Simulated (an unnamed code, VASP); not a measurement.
# Mg: VASP beside the unnamed code

```xyz
2
Lattice="0.0000 3.1538 3.1538 3.1538 0.0000 3.1538 3.1538 3.1538 0.0000" Properties=species:S:1:pos:R:3 pbc="T T T"
Mg    0.7885    0.7885    0.7885
Mg    5.5192    5.5192    5.5192
```

Alike in both runs: task relaxation of cell and atoms; functional BLYP; k mesh 9 × 9 × 9; occupations fermi-dirac, width 0.1 eV; no spin polarisation.

```csv
,VASP,unnamed code
version,VASP 6.6.1,unnamed code
potentials or method,"VASP PAW PBE potentials, release 64 (Mg), cutoff 600 eV","plane waves (420 eV) with PAW, scalar-relativistic"
valence electrons in the cell,4,20
```

The unnamed code gave:

* relaxed volume (Å³/atom): 45.41
* relaxed length of the cell vector where the two differ most in proportion (Å): 5.045

Task: Which values does VASP return?

Result: Relaxed volume (Å³/atom): 45.40; relaxed length of the cell vector where the two differ most in proportion (Å): 5.045.

VASP's potentials were made for PBE, not for BLYP. VASP's potentials hold 4 valence electrons a cell and the unnamed code's 20, so a difference there can come from the potentials and not from the codes.

Noted on VASP's run: the volume moved by over 15 %.
